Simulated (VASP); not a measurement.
A run of VASP 6.6.1 is set up as follows.

Contents of INCAR:

```
SYSTEM = ZrN
PREC = Accurate ; ENCUT = 520
EDIFF = 1E-6 ; ISMEAR = 1
SIGMA = 0.1 ; LREAL = .False.
LASPH = .True. ; NELM = 100
ALGO = Fast ; ISIF = 2
LWAVE = .False. ; LCHARG = .True.
LDIPOL = .True. ; IDIPOL = 3
DIPOL = 0.5 0.5 0.500 ; GGA = PE
LELF = .True. ; LVHAR = .True.
LVACPOTAV = .True. ; NBANDS = 63
```

KPOINTS

```
regular mesh
0
Gamma
  12 12 1
  0 0 0
```

The input POSCAR:

```
ZrN
1.0
    3.2492474845      0.0000000000      0.0000000000
    0.0000000000      3.2492474845      0.0000000000
    0.0000000000      0.0000000000     25.4878247293
Zr N
6 6
Direct
    0.0000000000      0.0000000000      0.2797885499
    0.5000000000      0.5000000000      0.3659167866
    0.0000000000      0.0000000000      0.4534376866
    0.5000000000      0.5000000000      0.5465623149
    0.0000000000      0.0000000000      0.6340832156
    0.5000000000      0.5000000000      0.7202114493
    0.5000000000      0.5000000000      0.2724158978
    0.0000000000      0.0000000000      0.3638849787
    0.5000000000      0.5000000000      0.4568594241
    0.0000000000      0.0000000000      0.5431405789
    0.5000000000      0.5000000000      0.6361150196
    0.0000000000      0.0000000000      0.7275840979
```

Potentials or basis: VASP PAW PBE potentials, release 64 (Zr_sv, N).

Launch:

```sh
$ cat potpaw_PBE.64/Zr_sv/POTCAR potpaw_PBE.64/N/POTCAR > POTCAR
$ mpirun -np 1 vasp_std > vasp.out
```

(1) What does it give for the largest force?

(2) Predict the band gap on the k mesh.

Results:

(1) 0.019 eV/Å.

(2) zero (bands 51 and 52 overlap by 3.52 eV).

The PBE single point behind this (12 atoms in its input) needed 11 min of wall time on one MPI rank of Intel Xeon 6975P-C (Granite Rapids). The host was shared with other jobs.
